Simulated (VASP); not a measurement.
Here is a VASP 6.6.1 calculation.

INCAR

```
SYSTEM = Mo5W
  ALGO = Fast
  EDIFF = 1E-7
  ENCUT = 520
  GGA = PE
  ISIF = 2
  ISMEAR = 0
  LASPH = .True.
  LCHARG = .False.
  LREAL = .False.
  LWAVE = .False.
  NBANDS = 51
  NELM = 60
  PREC = Accurate
  SIGMA = 0.1
```

File KPOINTS:

```
k-points
0
Gamma
  14 14 4
  0 0 0
```

File POSCAR:

```
Mo5W
1.0
    1.5825322000     -2.2394753000      0.0000000000
    1.5825322000      2.2394753000      0.0000000000
    0.0000000000      0.0000000000     13.4262106000
Mo W
5 1
Direct
    0.0000000000      0.0000000000      0.8326270000
    0.5000000000      0.5000000000      0.6662410000
    0.0000000000      0.0000000000      0.5000000000
    0.5000000000      0.5000000000      0.3337590000
    0.0000000000      0.0000000000      0.1673730000
    0.5000000000      0.5000000000      0.0000000000
```

Potentials or basis: VASP PAW PBE potentials, release 64 (Mo_sv, W_sv).

Launch:

```sh
$ cat potpaw_PBE.64/Mo_sv/POTCAR potpaw_PBE.64/W_sv/POTCAR > POTCAR
$ mpirun -np 1 vasp_std > vasp.out
```

What does it give for the pressure?

0.5 GPa.

Estimate the band gap on the k mesh.

zero (bands 42 and 43 overlap by 2.43 eV).

Caveat: spin-orbit coupling is left out, which moves the levels of the heavy elements.

Cost: the PBE single point behind this (6 atoms in its input) needed 16 min on one MPI rank of Intel Xeon Platinum 8488C (Sapphire Rapids). The host was shared, so the time is rough.
